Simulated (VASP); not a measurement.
Write the native input for VASP 6.6.1 that does the following.

- Task: single point
- Functional: PBE
- Potentials or basis: VASP PAW PBE potentials, release 64 (Cr_pv)
- Cutoff: 520 eV
- k mesh: 24 × 24 × 12
- Occupations: fermi-dirac, width 0.1 eV
- Spin: no spin polarisation
- Dipole correction: no
- Further INCAR settings: ALGO = Normal; EDIFF = 1e-07; NBANDS = 19

The structure of Cr lies in POSCAR:

```
Cr
1.0
    2.4212919800      0.0000000000      0.0000000000
   -1.2106459900      2.0969003647      0.0000000000
    0.0000000000      0.0000000000      4.3231927401
Cr
2
Direct
    0.3333333333      0.6666666667      0.2500000000
    0.6666666667      0.3333333333      0.7500000000
```

This isn't the form of Cr at room conditions, which is bcc.

One way to write it, as run:

INCAR

```
SYSTEM = Cr
  PREC = Accurate
  ENCUT = 520
  EDIFF = 1E-7
  ISMEAR = -1
  SIGMA = 0.1
  LREAL = .False.
  LASPH = .True.
  NELM = 80
  ALGO = Normal
  ISIF = 2
  LWAVE = .False.
  LCHARG = .False.
  GGA = PE
  NBANDS = 19
```

KPOINTS

```
regular mesh
0
Gamma
  24 24 12
  0 0 0
```

Potentials or basis: VASP PAW PBE potentials, release 64 (Cr_pv).

Launch:

```sh
$ cat potpaw_PBE.64/Cr_pv/POTCAR > POTCAR
$ mpirun -np 1 vasp_std > vasp.out
```

Results of the run:

```
Pressure               : 22.8 GPa
Band gap on the k mesh : zero (bands 12 and 13 overlap by 1.44 eV)
```

Caveat: the cell stands under pressure; the run has no spin polarisation.

Wall time 3.6 min on 1 thread of Intel Xeon 8259CL, with other jobs on the host, peak memory 0.25 GiB.
